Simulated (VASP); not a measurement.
A run of VASP 6.6.1:

Contents of INCAR:

```
SYSTEM = Sc2Si2O7
ALGO = Normal
EDIFF = 1E-6
ENCUT = 520
GGA = PE
GGA_COMPAT = .FALSE.
ISIF = 2
ISMEAR = 0
LASPH = .TRUE.
LCHARG = .TRUE.
LELF = .TRUE.
LREAL = .FALSE.
LVHAR = .TRUE.
LWAVE = .FALSE.
NBANDS = 47
NELM = 120
PREC = Accurate
SIGMA = 0.1
```

File KPOINTS:

```
k-points
0
G
  3 3 3
  0 0 0
```

POSCAR

```
Sc2Si2O7
1.0
    4.4628720000     -0.5324410000      0.0887130000
    0.2196230000      5.4127760000      1.0029180000
    0.9326480000      0.1661270000      5.2319670000
O Sc Si
7 2 2
Direct
    0.5374737653      0.8481984780      0.1805648944
    0.3041456459      0.0471719368      0.7692397033
    0.3555937149      0.8068748864      0.4781862859
    0.5079690457      0.3042277962      0.9597755508
    1.1039549296      0.5463617266      0.1536247909
    0.7936082771      0.7901352160      0.8018362498
    0.9338578044      0.4104136620      0.6027374453
    0.4896412030      0.4518137314      0.4270499673
    0.0472282415      0.0797416205      0.1706027455
    0.3770167233      0.6991151706      0.9364603268
    0.7686175160      0.1346100080      0.6985057120
```

Potentials or basis: VASP PAW PBE potentials, release 64 (O, Sc_sv, Si).

Run with:

```console
$ cat potpaw_PBE.64/O/POTCAR potpaw_PBE.64/Sc_sv/POTCAR potpaw_PBE.64/Si/POTCAR > POTCAR
$ mpirun -np 1 vasp_std > vasp.out
```

Hardware: 1 thread of Intel Xeon 8481C, on a shared host.

How long does it take, and how much memory?

It took 2.3 min on 1 thread of Intel Xeon 8481C, on a shared host, peak memory 0.26 GiB. Counts: scf iterations 18, k points 14.
